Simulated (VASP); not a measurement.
The system is TeSe3.

```
Te Se
1.0
     4.87755    0.00000    0.00000
     0.00000    4.87755    0.00000
     0.00000    0.00000    4.87755
Te Se
1 3
Direct
  0.00000 0.00000 0.00000
  0.50000 0.00000 0.00000
  0.00000 0.50000 0.00000
  0.00000 0.00000 0.50000
```

The cell was generated, and may not be a known phase.

* Program: VASP 6.6.1
* Task: relaxation of cell and atoms
* Functional: PBE
* Potentials or basis: VASP PAW PBE potentials, release 64 (Te, Se)
* Cutoff: 500 eV
* k mesh: 3 × 3 × 3
* Occupations: gaussian, width 0.15 eV
* Spin: no spin polarisation

At the start: pressure 20.8 GPa; volume 29.01 Å³/atom.

Task: How do energy, volume and symmetry change on relaxing?

Result: Over 3 steps the energy falls by 484.8 meV/atom and the volume is 38.83 Å³/atom (+33.8 %); space group Pm-3m (No. 221, to 0.1 Å) before and after.

Step by step:
| step | energy change (eV) | largest force (eV/Å) | pressure (GPa) | volume (Å³) |
| --- | --- | --- | --- | --- |
| 1 | 0.0000 | 0.0000 | 20.79 | 116.04 |
| 2 | -1.3217 | 0.0000 | -4.45 | 191.43 |
| 3 | -1.9392 | 0.0000 | 0.02 | 155.30 |

Final structure:
```
Te Se
1.0
     5.37520    0.00000    0.00000
     0.00000    5.37520    0.00000
     0.00000    0.00000    5.37520
Te Se
1 3
Direct
  0.00000 0.00000 0.00000
  0.50000 0.00000 0.00000
  0.00000 0.50000 0.00000
  0.00000 0.00000 0.50000
```

Caveat: the k points lie up to 0.39 Å⁻¹ apart in the final cell, too coarse for converged energies and pressures of a metal; the volume moved by over 15 % at a fixed basis, so the end points are rough.

Run time: the PBE cell relaxation behind this (4 atoms in its input) took 39 s (wall time) on one MPI rank of Intel Xeon 8481C. Launch command: `mpirun -np 1 vasp_std > vasp.out`. The host was shared, so the time is rough.
